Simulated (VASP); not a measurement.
## Hf: single point with r2SCAN

Hf:

```
Hf
1.0
     0.00000    3.14620    3.14620
     3.14620    0.00000    3.14620
     3.14620    3.14620    0.00000
Hf
2
Direct
  0.12500 0.12500 0.12500
  0.87500 0.87500 0.87500
```

This isn't the form of Hf at room conditions, which is hcp.

```
Program                : VASP 6.6.1
Task                   : single point
Functional             : r2SCAN
Potentials or basis    : VASP PAW PBE potentials, release 64 (Hf_pv)
Cutoff                 : 520 eV
k mesh                 : 10 × 10 × 10
Occupations            : fermi-dirac, width 0.1 eV
Spin                   : no spin polarisation
Dipole correction      : no
Further INCAR settings : ALGO = Normal; EDIFF = 1e-06; NBANDS = 17
```

```json
{
 "Pressure": "2.1 GPa",
 "Band gap on the k mesh": "zero (bands 10 and 11 overlap by 0.70 eV)"
}
```

Levels at points of the mesh, in eV from the Fermi level:
```csv
k point,band 6,band 7,band 8,band 9,band 10,band 11,band 12,band 13,band 14,band 15
"(0.00, 0.00, 0.00)",-31.37,-5.68,-0.59,-0.59,0.15,0.15,0.15,2.33,2.33,2.33
"(0.50, 0.00, 0.00)",-31.27,-3.15,-1.16,-0.55,-0.55,0.13,0.19,0.19,3.49,3.49
"(0.50, 0.50, 0.00)",-31.17,-1.72,-1.72,-1.00,-1.00,0.35,0.35,2.28,2.28,3.94
```

It took 92 s on 1 thread of Intel(R) Xeon(R) 6975P-C (Granite Rapids) (shared host), peak memory 0.23 GiB.

Caveat: the PAW data sets were made with another functional, which shifts forces and pressure a little; spin-orbit coupling is left out, which moves the levels of the heavy elements.
